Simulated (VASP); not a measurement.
# AlAs (F-43m) in VASP: single point with PBEsol

Aim: the single point of AlAs with PBEsol.

Program: VASP 6.6.1. These are calculated values, not measurements. Logs are shortened: lines on timing, memory, paths and dates and some standing lists are left out, and cuts for length are marked.

## Step 1: The cell of the first run

Symmetry: F-43m, No. 216, cubic system. Conventional cell: a = 5.674 Å, b = 5.674 Å, c = 5.674 Å, α = 90.00°, β = 90.00°, γ = 90.00°. Within 3.2 Å of Al (site symmetry -43m) lie 4 As at 2.46 Å. Within 3.2 Å of As (site symmetry -43m) lie 4 Al at 2.46 Å.

## Step 2: Single point, PBEsol

INCAR

```
SYSTEM = AlAs
PREC = Accurate
ENCUT = 500
EDIFF = 1E-6
ISMEAR = 0
SIGMA = 0.02
LREAL = .FALSE.
LASPH = .TRUE.
NELM = 120
ALGO = Normal
ISIF = 2
LWAVE = .FALSE.
LCHARG = .FALSE.
GGA = PS
NBANDS = 11
GGA_COMPAT = .FALSE.
```

KPOINTS

```
Automatic mesh
0
G
  8 8 8
  0 0 0
```

POSCAR

```
AlAs
1.0
    0.0000000000      2.8372289482      2.8372289482
    2.8372289482      0.0000000000      2.8372289482
    2.8372289482      2.8372289482      0.0000000000
Al As
1 1
Direct
    0.0000000000      0.0000000000      0.0000000000
    0.2500000000      0.2500000000      0.2500000000
```

Potentials or basis: VASP PAW PBE potentials, release 64 (Al, As).

Command:

```console
cat potpaw_PBE.64/Al/POTCAR potpaw_PBE.64/As/POTCAR > POTCAR
mpirun -np 1 vasp_std > vasp.out
```

OUTCAR:

```text
SYSTEM = AlAs
   PREC = Accurate
   ENCUT = 500
   EDIFF = 1E-6
   ISMEAR = 0
   LREAL = .FALSE.
   LASPH = .TRUE.
   NELM = 120
   ISIF = 2
   GGA = PS

 ion  position               nearest neighbor table
   1  0.000  0.000  0.000-   2 2.46   2 2.46   2 2.46   2 2.46
   2  0.250  0.250  0.250-   1 2.46   1 2.46   1 2.46   1 2.46

  LATTYP: Found a face centered cubic cell.
 ALAT       =     5.6744578964

  Lattice vectors:

 A1 = (   0.0000000000,   2.8372289482,   2.8372289482)
 A2 = (   2.8372289482,   0.0000000000,   2.8372289482)
 A3 = (   2.8372289482,   2.8372289482,   0.0000000000)

Analysis of symmetry for initial positions (statically):
=====================================================================
 Subroutine PRICEL returns:
 Original cell was already a primitive cell.

 Routine SETGRP: Setting up the symmetry group for a
 face centered cubic supercell.

 Subroutine GETGRP returns: Found 24 space group operations
 (whereof 24 operations were pure point group operations)
 out of a pool of 48 trial point group operations.

The static configuration has the point symmetry T_d .

Analysis of symmetry for dynamics (positions and initial velocities):
=====================================================================
 Subroutine PRICEL returns:
 Original cell was already a primitive cell.

 Routine SETGRP: Setting up the symmetry group for a
 face centered cubic supercell.

 Subroutine GETGRP returns: Found 24 space group operations
 (whereof 24 operations were pure point group operations)
 out of a pool of 48 trial point group operations.

The dynamic configuration has the point symmetry T_d .

 Subroutine INISYM returns: Found 24 space group operations
 (whereof 24 operations are pure point group operations),
 and found     1 'primitive' translations

----------------------------------------------------------------------------------------

                                     Primitive cell

  volume of cell :      45.6786

  direct lattice vectors                    reciprocal lattice vectors
     0.000000000  2.837228948  2.837228948    -0.176228288  0.176228288  0.176228288
     2.837228948  0.000000000  2.837228948     0.176228288 -0.176228288  0.176228288
     2.837228948  2.837228948  0.000000000     0.176228288  0.176228288 -0.176228288

  length of vectors
     4.012447658  4.012447658  4.012447658     0.305236348  0.305236348  0.305236348

  position of ions in fractional coordinates (direct lattice)
     0.000000000  0.000000000  0.000000000
     0.250000000  0.250000000  0.250000000

  ion indices of the primitive-cell ions
   primitive index   ion index
                 1           1
                 2           2

----------------------------------------------------------------------------------------

 KPOINTS: Automatic mesh

Automatic generation of k-mesh.
 Grid dimensions read from file:
 generate k-points for:    8    8    8

 Generating k-lattice:

  Cartesian coordinates                     Fractional coordinates (reciprocal lattice)
    -0.022028536  0.022028536  0.022028536     0.125000000  0.000000000  0.000000000
     0.022028536 -0.022028536  0.022028536     0.000000000  0.125000000  0.000000000
     0.022028536  0.022028536 -0.022028536     0.000000000  0.000000000  0.125000000

  Length of vectors
     0.038154544  0.038154544  0.038154544

  Shift w.r.t. Gamma in fractional coordinates (k-lattice)
     0.000000000  0.000000000  0.000000000

 Subroutine IBZKPT returns following result:
 ===========================================

 Found     29 irreducible k-points:

 Following reciprocal coordinates:
            Coordinates               Weight
  0.000000  0.000000  0.000000      1.000000
  0.125000  0.000000  0.000000      8.000000
  0.250000  0.000000  0.000000      8.000000
  0.375000  0.000000  0.000000      8.000000
  0.500000  0.000000  0.000000      4.000000
  0.125000  0.125000  0.000000      6.000000
[... 16 lines left out ...]
  0.500000  0.250000  0.125000     48.000000
 -0.375000  0.250000  0.125000     24.000000
 [... further k-points ...]
   k-points           NKPTS =     29   k-points in BZ     NKDIM =     29   number of bands    NBANDS=     11
   number of dos      NEDOS =    301   number of ions     NIONS =      2
   total plane-waves  NPLWV =  27000
   dimension x,y,z NGX =    30 NGY =   30 NGZ =   30
   dimension x,y,z NGXF=    60 NGYF=   60 NGZF=   60
   ions per type =               1   1
   NGX,Y,Z   is equivalent  to a cutoff of  12.43, 12.43, 12.43 a.u.
   NGXF,Y,Z  is equivalent  to a cutoff of  24.86, 24.86, 24.86 a.u.
 SYSTEM =  AlAs
   PREC   = accura    normal or accurate (medium, high low for compatibility)
   ISTART =      0    job   : 0-new  1-cont  2-samecut
   ICHARG =      2    charge: 1-file 2-atom 10-const
   ISPIN  =      1    spin polarized calculation?
   LNONCOLLINEAR =      F non collinear calculations
   LSORBIT =      F    spin-orbit coupling
   LASPH  =      T    aspherical Exc in radial PAW
   ENCUT  =  500.0 eV  36.75 Ry    6.06 a.u.   7.32  7.32  7.32*2*pi/ulx,y,z
   NELM   =    120;   NELMIN=  2; NELMDL= -5     # of ELM steps
   EDIFF  = 0.1E-05   stopping-criterion for ELM
   LREAL  =      F    real-space projection
   EDIFFG = 0.1E-04   stopping-criterion for IOM
   NSW    =      0    number of steps for IOM
   IBRION =     -1    ionic relax: 0-MD 1-quasi-New 2-CG
   NFREE  =      0    steps in history (QN), initial steepest desc. (CG)
   ISIF   =      2    stress and relaxation
   ISYM   =      2    0-nonsym 1-usesym 2-fastsym
   POTIM  = 0.5000    time-step for ionic-motion
   TEBEG  =    0.0;   TEEND  =   0.0 temperature during run
   PSTRESS=    0.0 pullay stress
   NELECT =       8.0000    total number of electrons
   NUPDOWN=      -1.0000    fix difference up-down
   EMIN   =  10.00;   EMAX   =-10.00  energy-range for DOS
   EFERMI =   0.00;   METHOD = LEGACY
   ISMEAR =     0;   SIGMA  =   0.02  broadening in eV -4-tet -1-fermi 0-gaus
   EFERMI_NEDOS =   21; number of points for ismear=-14 and -15
   IALGO  =     38    algorithm
   IMIX   =      4    mixing-type and parameters
     AMIX     =   0.40;   BMIX     =  1.00
     AMIX_MAG =   1.60;   BMIX_MAG =  1.00
  volume/ion in A,a.u.               =      22.84       154.13
  Fermi-wavevector in a.u.,A,eV,Ry     =   0.915940  1.730876 11.414559  0.838946
  Thomas-Fermi vector in A             =   2.040739
   LORBIT       =      0    0 simple, 1 ext, 2 COOP (PROOUT), +10 PAW based schemes
   GGA     = PS    functional components
   LHFCALC =     F    Hartree Fock is set to
   AEXX    =    0.0000 exact exchange contribution
   IVDW    =     0    specifies the selected vdW correction
   LEPSILON=     F    determine dielectric tensor
   LRPA    =     F    only Hartree local field effects (RPA)
 non-spin polarized calculation
 Gauss-broadening in eV      SIGMA  =   0.02
  energy-cutoff  :      500.00
  volume of cell :       45.68
 maximum number of plane-waves:      1211
 NGX is ok and might be reduce to    30
   NGX = 15   NGY = 15   NGZ = 15

 number of electron       8.0000000 magnetization

 Free energy of the ion-electron system (eV)
  ---------------------------------------------------
  ext. energy  EPLUGINS =         0.00000000
  ---------------------------------------------------
  free energy    TOTEN  =       -10.06467665 eV

  energy without entropy =      -10.06467665  energy(sigma->0) =      -10.06467665

 E-fermi :   3.8269     XC(G=0):  -9.1678

 val. band max:        3.7409487498   @ k =   0.0000   0.0000   0.0000
 cond. band min:       5.0723364085   @ k =   0.5000   0.5000   0.0000
 fundamental gap:      1.3313876587
 Fermi energy:         3.8268720906

 k-point     1 :       0.0000    0.0000    0.0000
  band No.  band energies     occupation
      1      -8.1056      2.00000
      2       3.7409      2.00000
      3       3.7409      2.00000
      4       3.7409      2.00000
      5       5.6644      0.00000
      6       7.9916      0.00000
      7       7.9916      0.00000
      8       7.9916      0.00000
      9      12.4122      0.00000
     10      12.7170      0.00000
     11      12.7170      0.00000

 k-point     2 :       0.1250    0.0000    0.0000
  band No.  band energies     occupation
      1      -7.9536      2.00000
      2       2.2978      2.00000
      3       3.5804      2.00000
      4       3.5804      2.00000
      5       6.4362      0.00000
      6       8.2722      0.00000
      7       8.2722      0.00000
      8       8.3702      0.00000
      9      12.0921      0.00000
     10      12.0921      0.00000
     11      13.1420      0.00000

 k-point     3 :       0.2500    0.0000    0.0000
  band No.  band energies     occupation
      1      -7.5317      2.00000
      2       0.3441      2.00000
      3       3.2640      2.00000
      4       3.2640      2.00000
      5       6.2692      0.00000
      6       8.6074      0.00000
      7       8.6074      0.00000
      8      10.0783      0.00000
      9      11.9814      0.00000
     10      11.9814      0.00000
     11      12.9490      0.00000

 k-point     4 :       0.3750    0.0000    0.0000
  band No.  band energies     occupation
      1      -6.9862      2.00000
      2      -1.1975      2.00000
      3       3.0118      2.00000
      4       3.0118      2.00000
      5       5.9250      0.00000
      6       8.4857      0.00000
      7       8.4857      0.00000
      8      11.2854      0.00000
      9      13.2766      0.00000
     10      13.2766      0.00000
     11      13.3123      0.00000
[... 239 lines left out ...]
 k-point    22 :       0.3750    0.2500    0.1250
  band No.  band energies     occupation
      1      -7.1790      2.00000
      2      -0.0296      2.00000
      3       1.7823      2.00000
      4       2.7652      2.00000
      5       7.2635      0.00000
      6       7.9391      0.00000
      7       8.9583      0.00000
      8      10.2089      0.00000
      9      11.8305      0.00000
     10      14.0829      0.00000
     11      15.6352      0.00000

 k-point    23 :       0.5000    0.2500    0.1250
  band No.  band energies     occupation
      1      -6.6884      2.00000
      2      -1.0371      2.00000
      3       1.1941      2.00000
      4       2.3820      2.00000
      5       7.3444      0.00000
      6       8.1202      0.00000
      7       9.4459      0.00000
      8      10.5374      0.00000
      9      12.9850      0.00000
     10      14.1884      0.00000
     11      15.7682      0.00000

 k-point    24 :      -0.3750    0.2500    0.1250
  band No.  band energies     occupation
      1      -6.4350      2.00000
      2      -1.5147      2.00000
      3       1.0424      2.00000
      4       2.1983      2.00000
      5       7.3355      0.00000
      6       7.8974      0.00000
      7      10.3556      0.00000
      8      11.2864      0.00000
      9      12.0084      0.00000
     10      14.6293      0.00000
     11      15.8938      0.00000

 [... further k-points ...]

------------------------ aborting loop because EDIFF is reached ----------------------------------------

  FORCE on cell =-STRESS in cart. coord.  units (eV):
  Direction    XX          YY          ZZ          XY          YZ          ZX
  --------------------------------------------------------------------------------------
  -------------------------------------------------------------------------------------
  Total        0.0794050      0.0794050      0.0794050     -0.0000000     -0.0000000      0.0000000
  in kB        2.7851288      2.7851288      2.7851288     -0.0000000     -0.0000000      0.0000000
  external PRESSURE =       2.7851288 kB  Pullay stress =       0.0000000 kB

 VOLUME and BASIS-vectors are now :
 -----------------------------------------------------------------------------
  energy-cutoff  :      500.00
  volume of cell :       45.68
      direct lattice vectors                 reciprocal lattice vectors
     0.000000000  2.837228948  2.837228948    -0.176228288  0.176228288  0.176228288
     2.837228948  0.000000000  2.837228948     0.176228288 -0.176228288  0.176228288
     2.837228948  2.837228948  0.000000000     0.176228288  0.176228288 -0.176228288

 POSITION                                       TOTAL-FORCE (eV/Angst)
 -----------------------------------------------------------------------------------
      0.00000      0.00000      0.00000         0.000000      0.000000      0.000000
      1.41861      1.41861      1.41861        -0.000000     -0.000000     -0.000000
 -----------------------------------------------------------------------------------
    total drift:                                0.000000      0.000000      0.000000

  FREE ENERGIE OF THE ION-ELECTRON SYSTEM (eV)
  ---------------------------------------------------
  free  energy   TOTEN  =       -10.0646766473 eV

  energy  without entropy=      -10.0646766473  energy(sigma->0) =      -10.06467665
```

It took 12 s on 1 thread of Intel Xeon Platinum 8259CL at 2.50GHz (Skylake/Cascade Lake), shared host; peak memory 0.17 GiB.

Results:

```yaml
Free_energy: -10.0647 eV
Pressure: 0.3 GPa
Band_gap_on_the_k_mesh: 1.33 eV (least direct gap 1.92 eV)
```

Levels at points of the mesh, in eV from the valence-band top:
| k point | band 1 | band 2 | band 3 | band 4 | band 5 | band 6 | band 7 | band 8 |
| --- | --- | --- | --- | --- | --- | --- | --- | --- |
| (0.00, 0.00, 0.00) | -11.85 | 0.00 | 0.00 | 0.00 | 1.92 | 4.25 | 4.25 | 4.25 |
| (0.50, 0.00, 0.00) | -10.44 | -5.57 | -0.82 | -0.82 | 2.05 | 4.63 | 4.63 | 7.56 |
| (0.50, 0.50, 0.00) | -9.89 | -5.42 | -2.17 | -2.17 | 1.33 | 2.22 | 10.23 | 10.23 |

Caveat: the PAW data sets were made with another functional, which shifts forces and pressure a little. A k mesh can miss the band edges.
